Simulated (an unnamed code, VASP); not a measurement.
# Ni: VASP beside the unnamed code

The input INCAR:

```
SYSTEM = Ni
PREC = Accurate
ENCUT = 600
EDIFF = 1E-6
ISMEAR = 0
SIGMA = 0.15
LREAL = .FALSE.
LASPH = .TRUE.
NELM = 200
ALGO = Normal
ISIF = 2
LWAVE = .FALSE.
LCHARG = .FALSE.
ISPIN = 2
MAGMOM = 0.73
LORBIT = 11
LMAXMIX = 4
GGA = PS
NBANDS = 15
GGA_COMPAT = .FALSE.
```

The input KPOINTS:

```
Automatic mesh
0
G
  30 30 30
  0 0 0
```

Contents of POSCAR:

```
Ni
1.0
    0.0000000000      1.6623120123      1.6623120123
    1.6623120123      0.0000000000      1.6623120123
    1.6623120123      1.6623120123      0.0000000000
Ni
1
Direct
    0.0000000000      0.0000000000      0.0000000000
```

Input for the unnamed code:

```yaml
crystal:
  lattice:
    - [0.0, 1.6623120123, 1.6623120123]
    - [1.6623120123, 0.0, 1.6623120123]
    - [1.6623120123, 1.6623120123, 0.0]
  atoms:
    - { symbol: Ni, position: [0.0, 0.0, 0.0], spin: 0.73 }
basis:
  ecutwfc: 420
kpoints:
  mp_grid: { grid: [30, 30, 30] }
hamiltonian:
  xc: pbesol
scf:
  occupations: { method: gaussian, width: 0.15 }
output:
  forces: true
  stress: true
  eigenvalues: true
  populations: true
magnetization:
  spin_polarized: true
```

Change from the starting cell: strain -0.040 along x and y, -0.040 along z, atoms carried along.

Alike in both runs: task single point; functional PBEsol; k mesh 30 × 30 × 30; occupations gaussian, width 0.15 eV; collinear spin.

|  | VASP | unnamed code |
| --- | --- | --- |
| version | VASP 6.6.1 | unnamed code |
| potentials or method | VASP PAW PBE potentials, release 64 (Ni) | scalar-relativistic, plane waves, PAW |
| plane-wave cutoff (eV) | 600 | 420 |
| valence electrons in the cell | 10 | 18 |

|  | VASP | unnamed code | unnamed code less VASP |
| --- | --- | --- | --- |
| gap on the k mesh at the Fermi level (eV) | none | none | - |
| pressure (GPa) | 37.2 | 38.0 | +0.76 |
| net moment per atom (μB) | 0.58 | 0.59 | +0.009 |
| size of the moment on the site where the two differ most (μB) | 0.58 | 0.62 | +0.042 |

VASP's potentials were made for PBE, not for PBEsol. Site moments also hang on the region over which each program counts them. A gap of «none» marks a metal or a gap that the smearing closes. Both programs put the cell under a high pressure, so it lies far from rest at this level. VASP's potentials hold 10 valence electrons a cell and the unnamed code's 18, so a difference there can come from the potentials and not from the codes.

Cost of the runs:

|  | VASP | unnamed code |
| --- | --- | --- |
| wall time | not given | 4.4 s |
| run on | 1 core | 2 threads |
| processor | virtual AMD Turin | AMD EPYC 9R45 (Zen 5) |
| launch command | `mpirun -np 1 vasp_std > vasp.out` | `dft run input.yaml --threads 2 --pin off --max-ram 5120MiB --backend cpu --events-out ev --progress --plain --runs-dir out` |

Each run was timed once on a host shared with other jobs, which can slow it. A time includes anything else that the run computed. The unnamed code was a development build.
